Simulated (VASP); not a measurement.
Write the native input for VASP 6.6.1 that does the following.

- Task: single point
- Functional: PBE-based screened hybrid with 15 % exact exchange
- Potentials or basis: VASP PAW PBE potentials, release 64 (Bi_d, Te)
- Cutoff: 400 eV
- k mesh: 6 × 6 × 6
- Occupations: gaussian, width 0.05 eV
- Spin: no spin polarisation
- Dipole correction: no
- Grid for exact exchange (PRECFOCK): Normal
- Share of exact exchange: 0.15
- Further INCAR settings: ALGO = Normal; EDIFF = 1e-06; NBANDS = 24
- Screening parameter: 0.3 1/Å

The system is BiTe3.

```
CELL_PARAMETERS angstrom
2.16698 1.25111 8.22599
-2.16698 1.25111 8.22599
0.00000 -2.50221 8.22599
ATOMIC_POSITIONS crystal
Bi 0.60738 0.60738 0.60738
Te 0.77609 0.77609 0.77609
Te 0.02256 0.02256 0.02256
Te 0.19547 0.19547 0.19547
```

The input as run:

POSCAR

```
BiTe3
1.0
    2.1669810639      1.2511071005      8.2259873956
   -2.1669810639      1.2511071005      8.2259873956
    0.0000000000     -2.5022142011      8.2259873956
Bi Te
1 3
Direct
    0.6073758350      0.6073758350      0.6073758350
    0.7760867484      0.7760867484      0.7760867484
    0.0225643448      0.0225643448      0.0225643448
    0.1954740718      0.1954740718      0.1954740718
```

INCAR.step1

```
SYSTEM = BiTe3
  ALGO = Normal
  EDIFF = 1E-5
  ENCUT = 400
  GGA = PE
  GGA_COMPAT = .False.
  ISIF = 2
  ISMEAR = 0
  LASPH = .True.
  LREAL = .False.
  LUSENCCL = .False.
  LWAVE = .True.
  NBANDS = 24
  NELM = 120
  PREC = Accurate
  SIGMA = 0.05
```

INCAR.step2

```
SYSTEM = BiTe3
  AEXX = 0.15
  ALGO = Normal
  EDIFF = 1E-6
  ENCUT = 400
  GGA = PE
  GGA_COMPAT = .False.
  HFSCREEN = 0.3
  ISIF = 2
  ISMEAR = 0
  ISTART = 1
  LASPH = .True.
  LCHARG = .True.
  LELF = .True.
  LHFCALC = .True.
  LREAL = .False.
  LUSENCCL = .False.
  LVHAR = .True.
  LWAVE = .False.
  NBANDS = 24
  NELM = 120
  PREC = Accurate
  PRECFOCK = Normal
  SIGMA = 0.05
```

KPOINTS

```
k-points
0
Gamma
  6 6 6
  0 0 0
```

Potentials or basis: VASP PAW PBE potentials, release 64 (Bi_d, Te).

Launch:

```console
$ cat potpaw_PBE.64/Bi_d/POTCAR potpaw_PBE.64/Te/POTCAR > POTCAR
$ cp INCAR.step1 INCAR
$ mpirun -np 1 vasp_std > vasp.out
$ cp INCAR.step2 INCAR
$ mpirun -np 1 vasp_std > vasp.out
```

It gave:

```
Pressure               : -1.1 GPa
Largest force          : 0.017 eV/Å
Band gap on the k mesh : zero (an odd number of electrons rules out a gap without spin polarisation)
```

Caveat: the PAW data sets were made with another functional, which shifts forces and pressure a little; spin-orbit coupling is left out, which moves the levels of the heavy elements.

Wall time 100 min on 1 × NVIDIA H100 80GB with 1 thread of Intel(R) Xeon(R) Platinum 8481C CPU @ 2.70GHz (Sapphire Rapids), on a shared host, peak memory 1.3 GiB.
